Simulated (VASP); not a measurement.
**BaCaS2: single point with PBE**

BaCaS2:

```xyz
4
Lattice="2.1374 1.2340 7.0418 -2.1374 1.2340 7.0418 0.0000 -2.4680 7.0418" Properties=species:S:1:pos:R:3 pbc="T T T"
Ca    2.1374    1.2340    7.0418
Ba    0.0000    0.0000   10.5627
S     0.0000    0.0000    5.4734
S     0.0000    0.0000   15.6521
```

| Property | Result |
| --- | --- |
| Program | VASP 6.6.1 |
| Task | single point |
| Functional | PBE |
| Potentials or basis | VASP PAW PBE potentials, release 64 (Ca_sv, Ba_sv, S) |
| Cutoff | 500 eV |
| k mesh | 4 × 4 × 4 |
| Occupations | gaussian, width 0.01 eV |
| Spin | no spin polarisation |

The pressure is 0.7 GPa and the largest force is 0.033 eV/Å. The band gap on the k mesh is 2.05 eV (least direct gap 2.50 eV).

Forces in eV/Å, atoms in the order of the input:
```
Ca   0.000  0.000  0.000
Ba   0.000  0.000  0.000
S    0.000  0.000  0.033
S    0.000  0.000 -0.033
```

Stress tensor (GPa, compression positive):
```
0.78 0.00 0.00
0.00 0.78 0.00
0.00 0.00 0.61
```

Levels at points of the mesh, in eV from the valence-band top:
```tsv
k point	band 13	band 14	band 15	band 16	band 17	band 18	band 19	band 20
(0.00, 0.00, 0.00)	-1.15	-0.08	-0.08	0.00	3.45	3.81	3.93	3.93
(0.50, 0.00, 0.00)	-1.38	-1.08	-0.63	-0.59	3.06	3.87	5.79	6.00
(0.50, 0.50, 0.00)	-1.20	-1.13	-0.58	-0.46	2.05	5.37	5.51	5.58
(0.50, 0.50, 0.50)	-0.74	-0.74	-0.64	-0.64	3.68	4.25	4.69	4.69
```

Run time: 110 s on 1 thread of Intel(R) Xeon(R) Processor (Emerald Rapids), on a shared host, peak memory 0.41 GiB.

Caveat: the k points lie up to 0.43 Å⁻¹ apart; spin-orbit coupling is left out, which moves the levels of the heavy elements. A k mesh can miss the band edges.
